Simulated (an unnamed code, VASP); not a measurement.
## One calculation of CdSe, two programs

```
Cd Se
1.0
     4.19099    0.00000    0.00000
     0.00000    5.92695    0.00000
     0.00000    0.00000    4.54016
Cd Se
2 2
Direct
  0.00000 0.00000 0.00000
  0.50000 0.50000 0.50001
  0.50000 0.25000 0.00000
  0.00000 0.75000 0.50001
```

Alike in both runs: task single point; functional PBE; k mesh 4 × 4 × 4; occupations gaussian, width 0.1 eV; no spin polarisation.

|  | VASP | unnamed code |
| --- | --- | --- |
| version | VASP 6.6.1 | unnamed code |
| potentials or method | VASP PAW PBE potentials, release 64 (Cd, Se) | scalar-relativistic, plane waves, PAW |
| plane-wave cutoff (eV) | 500 | 420 |
| valence electrons in the cell | 36 | 72 |

|  | VASP | unnamed code | unnamed code less VASP |
| --- | --- | --- | --- |
| gap on the k mesh at the Fermi level (eV) | 0.56 | 0.56 | 0.000 |
| least direct gap on the mesh (eV) | 0.56 | 0.56 | 0.000 |
| pressure (GPa) | 3.5 | 3.2 | -0.31 |
| rms of the force components (eV/Å) | 0.321 | 0.309 | -0.0123 |

VASP's potentials hold 36 valence electrons a cell and the unnamed code's 72, so a difference there can come from the potentials and not from the codes. The unnamed code's warnings: structure snapped to symmetry.

Time and hardware:

- unnamed code: 1.8 s of wall time on 8 threads of an Intel Xeon Platinum 8259CL (Skylake/Cascade Lake), started by `dft run input.yaml --threads 8 --pin off --max-ram 22528MiB --backend cpu --events-out ev --progress --plain --runs-dir out`.

Each run was timed once on a host shared with other jobs, which can slow it. A run may also have computed things that aren't shown. The unnamed code was a development build. These times show the scale of the cost.
